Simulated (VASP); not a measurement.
# SnSe2: electric field gradients with PBE

SnSe2:

```xyz
3
Lattice="3.8716 0.0000 0.0000 -1.9358 3.3529 0.0000 0.0000 0.0000 7.0118" Properties=species:S:1:pos:R:3 pbc="T T T"
Sn    0.0000    0.0000    0.0000
Se    0.0000    2.2353    1.5948
Se    1.9358    1.1176    5.4170
```

```yaml
Program: VASP 6.6.1
Task: electric field gradients
Functional: PBE
Potentials_or_basis: VASP PAW PBE potentials, release 64 (Sn_d, Se)
Cutoff: 520 eV
k_mesh: 12 × 12 × 4
Occupations: gaussian, width 0.01 eV
Spin: no spin polarisation
Dipole_correction: no
Further_INCAR_settings: ALGO = Normal; EDIFF = 1e-08; NBANDS = 20
```

```json
{
 "Pressure": "0.0 GPa",
 "Largest force": "0.012 eV/Å",
 "Band gap on the k mesh": "0.70 eV (least direct gap 1.08 eV)",
 "Largest electric field gradient by atom": "Sn -1.8; Se -77.7 V/Å²"
}
```

Forces in eV/Å, atoms in the order of the input:
```
Sn   0.000  0.000  0.000
Se   0.000  0.000  0.012
Se   0.000  0.000 -0.012
```

Levels at points of the mesh, in eV from the valence-band top:
```
           k point  band 9  band 10  band 11  band 12  band 13  band 14  band 15  band 16  band 17  band 18
(0.00, 0.00, 0.00)   -0.53    -0.47    -0.47    -0.12    -0.12     1.10     3.09     4.59     4.59     7.16
(0.50, 0.00, 0.00)   -4.16    -2.38    -2.18    -0.78    -0.28     0.92     3.89     5.56     5.69     6.20
(0.00, 0.00, 0.50)   -1.49    -0.49    -0.49    -0.08    -0.08     1.97     3.01     4.52     4.52     7.68
(0.50, 0.00, 0.50)   -4.29    -2.14    -2.05    -0.63    -0.38     0.70     4.21     4.92     5.74     5.85
```

Electric field gradients, principal values (V/Å²):
| atom | least | middle | greatest (by size) |
| --- | --- | --- | --- |
| 1 Sn | 0.914 | 0.916 | -1.830 |
| 2 Se | 38.872 | 38.873 | -77.745 |
| 3 Se | 38.872 | 38.873 | -77.745 |

Wall time 3.3 min on 1 thread of Intel(R) Xeon(R) Platinum 8488C (Sapphire Rapids), with other jobs on the host, peak memory 0.29 GiB.

Caveat: semilocal functionals underestimate gaps, and a narrow one can read as zero; without QUAD_EFG the Cq values of the log hold for a quadrupole moment of 1 mb, not for the nuclei; spin-orbit coupling is left out, which moves the levels of the heavy elements; this functional lacks dispersion, which binds layers or chains, so the pressure and a relaxed spacing across them are unreliable. A k mesh can miss the band edges.
